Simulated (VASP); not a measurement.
Wanted: the native input for a VASP 6.6.1 run.

| Property | Result |
| --- | --- |
| Task | single point |
| Functional | PBEsol |
| Potentials or basis | VASP PAW PBE potentials, release 64 (Sr_sv, Ti_sv, O) |
| Cutoff | 600 eV |
| k mesh | 8 × 8 × 8 |
| Occupations | gaussian, width 0.01 eV |
| Spin | no spin polarisation |
| Dipole correction | no |
| Further INCAR settings | ALGO = Normal; EDIFF = 1e-06; NBANDS = 28 |

The structure of SrTiO3 lies in POSCAR:

```
SrTiO3
1.0
    3.8655528586      0.0000000000      0.0000000000
    0.0000000000      3.8655528586      0.0000000000
    0.0000000000      0.0000000000      3.8655528586
Sr Ti O
1 1 3
Direct
    0.5000000000      0.5000000000      0.5000000000
    0.0000000000      0.0000000000      0.0000000000
    0.5000000000      0.0000000000      0.0000000000
    0.0000000000      0.5000000000      0.0000000000
    0.0000000000      0.0000000000      0.5000000000
```

These files were run (other wordings do the same):

INCAR

```
SYSTEM = SrTiO3
ALGO     = Normal         ! electronic algorithm
EDIFF    = 1E-6           ! SCF threshold, eV
ENCUT    = 600            ! plane-wave cutoff, eV
GGA      = PS             ! functional
GGA_COMPAT= .FALSE.      
ISIF     = 2              ! what is computed and relaxed
ISMEAR   = 0              ! smearing method
LASPH    = .TRUE.         ! aspherical terms in the spheres
LCHARG   = .FALSE.        ! write CHGCAR
LREAL    = .FALSE.        ! projectors in reciprocal space
LWAVE    = .FALSE.        ! write WAVECAR
NBANDS   = 28             ! bands
NELM     = 120            ! most SCF steps
PREC     = Accurate       ! precision mode
SIGMA    = 0.01           ! smearing width, eV
```

KPOINTS

```
k-points
0
G
  8 8 8
  0 0 0
```

Potentials or basis: VASP PAW PBE potentials, release 64 (Sr_sv, Ti_sv, O).

Run with:

```sh
$ cat potpaw_PBE.64/Sr_sv/POTCAR potpaw_PBE.64/Ti_sv/POTCAR potpaw_PBE.64/O/POTCAR > POTCAR
$ mpirun -np 1 vasp_std > vasp.out
```

Results of the run:

* Pressure: 4.4 GPa
* Band gap on the k mesh: 1.85 eV (least direct gap 2.19 eV)

Caveat: the cell stands under pressure; the PAW data sets were made with another functional, which shifts forces and pressure a little.

It used 47 s of CPU time on 1 thread of Intel Xeon 8481C, with other jobs on the host.
